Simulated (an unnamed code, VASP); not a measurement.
# SnO in VASP and in the unnamed code

Contents of INCAR:

```
ALGO = Normal
EDIFF = 1E-7
ENCUT = 520
ISIF = 2
ISMEAR = 0
LASPH = True
LCHARG = True
LELF = True
LREAL = False
LVHAR = True
LWAVE = False
NBANDS = 28
NELM = 60
PREC = Accurate
SIGMA = 0.03
```

The input KPOINTS:

```
k-points
0
Gamma
  10 10 8
```

The input POSCAR:

```
SnO
1.0
    3.8020000000     -0.0190100000      0.0000000000
   -0.0190100000      3.8020000000      0.0000000000
    0.0000000000      0.0000000000      4.8360000000
Sn O
2 2
Direct
    0.0000000000      0.5000000000      0.2385000000
    0.5000000000      0.0000000000      0.7615000000
    0.0000000000      0.0000000000      0.0000000000
    0.5000000000      0.5000000000      0.0000000000
```

Input for the unnamed code:

```yaml
crystal:
  lattice:
    - [3.802, -0.01901, 0.0]
    - [-0.01901, 3.802, 0.0]
    - [0.0, 0.0, 4.836]
  atoms:
    - { symbol: Sn, position: [0.0, 0.5, 0.2385] }
    - { symbol: Sn, position: [0.5, 0.0, 0.7615] }
    - { symbol: O, position: [0.0, 0.0, 0.0] }
    - { symbol: O, position: [0.5, 0.5, 0.0] }
basis:
  ecutwfc: 420
kpoints:
  mp_grid: { grid: [10, 10, 8] }
hamiltonian:
  xc: lda
scf:
  occupations: { method: gaussian, width: 0.03 }
output:
  forces: true
  stress: true
  eigenvalues: true
```

Change from the starting cell: strain -0.0100 x Voigt [0, 0, 0, 0, 0, 1], atoms carried along.

Alike in both runs: task single point; functional LDA; k mesh 10 × 10 × 8; occupations gaussian, width 0.03 eV; no spin polarisation.

```csv
,VASP,unnamed code
version,VASP 6.6.1,unnamed code
potentials or method,"VASP PAW LDA potentials, release 64 (Sn_d, O)","scalar-relativistic, plane waves, PAW"
plane-wave cutoff (eV),520,420
valence electrons in the cell,40,40
```

|  | VASP | unnamed code | unnamed code less VASP |
| --- | --- | --- | --- |
| gap on the k mesh at the Fermi level (eV) | 0.06 | 0.08 | +0.017 |
| least direct gap on the mesh (eV) | 1.92 | 1.95 | +0.033 |
| pressure (GPa) | -2.5 | -2.8 | -0.32 |
| traceless stress, the component that is largest in VASP (GPa) | 0.84 | 0.84 | +0.003 |
| rms of the force components (eV/Å) | 0.062 | 0.106 | +0.0438 |

LDA's correlation is that of Perdew and Zunger in VASP and of Perdew and Wang (1992) in the unnamed code. Atom by atom the forces differ by 0.044 eV/Å (rms over components).

Time and hardware:

|  | VASP | unnamed code |
| --- | --- | --- |
| wall time | not given | 16 s |
| run on | 1 core | 1 thread |
| processor | Intel Xeon 8259CL | not recorded |
| launch command | `mpirun -np 1 vasp_std > vasp.out` | `dft run input.yaml --threads 1 --pin off --max-ram 1228MiB --backend cpu --events-out ev --progress --plain --runs-dir out` |

Each run was timed once on a shared host, so it is rough. A time includes anything else that the run computed. The unnamed code was a development build. These times show the scale of the cost.
